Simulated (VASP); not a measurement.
Runs of VASP 6.6.1 on CsI. The structure is that of space group Pm-3m (No. 221), or close to it. The cells are those of the table. 

| task | level | cell | k mesh | cutoff (eV) | smearing | gap on the mesh (eV) | pressure (GPa) |
| --- | --- | --- | --- | --- | --- | --- | --- |
| single point | PBEsol | a = 3.655 Å, 2 atoms | 6 × 6 × 6 | 500 | gaussian 0.01 eV | 1.11 | (a) |
| single point | r2SCAN | a = 4.435 Å, 2 atoms | 6 × 6 × 6 | 550 | gaussian 0.02 eV | 4.46 | 2.0 |
| single point | PBEsol | a = 3.857 Å, 2 atoms | 6 × 6 × 6 | 500 | gaussian 0.01 eV | 2.27 | 20.5 |
| relaxation of cell and atoms | PBEsol | relaxed to 40 GPa from a = 4.507 Å, 2 atoms | 6 × 6 × 6 | 500 | gaussian 0.01 eV | 1.17 | 40.0 |
| relaxation of cell and atoms | PBEsol | relaxed to 20 GPa from a = 4.507 Å, 2 atoms | 6 × 6 × 6 | 500 | gaussian 0.01 eV | (c) | 20.0 |
| single point | PBEsol | a = 4.466 Å, 2 atoms | 6 × 6 × 6 | 500 | gaussian 0.02 eV | (b) | 0.4 |

Alike in all rows: potentials or basis VASP PAW PBE potentials, release 64 (Cs_sv, I); no spin polarisation.

**Question.** Fill in the values left out.

**Answer.** (a) 41.1; (b) 3.93; (c) 2.31.

Caveats: the PAW data sets were made with another functional, which shifts forces and pressure a little; spin-orbit coupling is left out, which moves the levels of the heavy elements; the cell is relaxed towards a set pressure, so the enthalpy falls and the energy may rise (some runs).

A k mesh can miss the band edges, and the runs leave out spin-orbit coupling on Cs, I.

Wall-clock times with 2 atoms in the input: PBEsol single point (3 runs), 16 to 21 s each; r2SCAN single point, 80 s; PBEsol cell relaxation (2 runs), 3.7 to 3.8 min each. They ran on one MPI rank of Intel Xeon 6975P-C or Intel Xeon Platinum 8259CL (Skylake/Cascade Lake). Launch command: `mpirun -np 1 vasp_std > vasp.out`. Each time covers all that its run computed. The hosts were shared with other jobs, which can slow a run.
